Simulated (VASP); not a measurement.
# N2: single point with HSE06

System: N2, in a box.

```
N
1.0
    12.00000    0.00000    0.00000
     0.00000   12.20000    0.00000
     0.00000    0.00000   12.40000
N
2
Direct
  0.50000 0.50000 0.45610
  0.50000 0.50000 0.54390
```

- Program: VASP 6.6.1
- Task: single point
- Functional: HSE06
- Potentials or basis: VASP PAW PBE potentials, release 64 (N)
- Cutoff: 520 eV
- k mesh: 1 × 1 × 1
- Occupations: gaussian, width 0.01 eV
- Spin: no spin polarisation
- Dipole correction: no
- Grid for exact exchange (PRECFOCK): Normal
- Further INCAR settings: ALGO = Normal; EDIFF = 1e-06; NBANDS = 12
- Share of exact exchange: 0.25
- Screening parameter: 0.2079 1/Å

| Item | Value |
| --- | --- |
| Largest force | 2.432 eV/Å |
| Gap between the frontier levels | 10.81 eV |

Forces in eV/Å, atoms in the order of the input:
```
N    0.000  0.000 -2.432
N    0.000  0.000  2.432
```

Levels at points of the mesh, in eV from the valence-band top:
| k point | band 1 | band 2 | band 3 | band 4 | band 5 | band 6 | band 7 | band 8 | band 9 | band 10 |
| --- | --- | --- | --- | --- | --- | --- | --- | --- | --- | --- |
| (0.00, 0.00, 0.00) | -19.66 | -3.39 | -1.16 | -1.16 | 0.00 | 10.81 | 10.81 | 11.47 | 12.39 | 12.42 |

Wall time 2.7 min on 1 thread of Intel Xeon 8481C (shared host), peak memory 1.4 GiB.

Caveat: the standard files for N, O and F lose accuracy on very short bonds; the PAW data sets were made with another functional, which shifts forces and pressure a little.
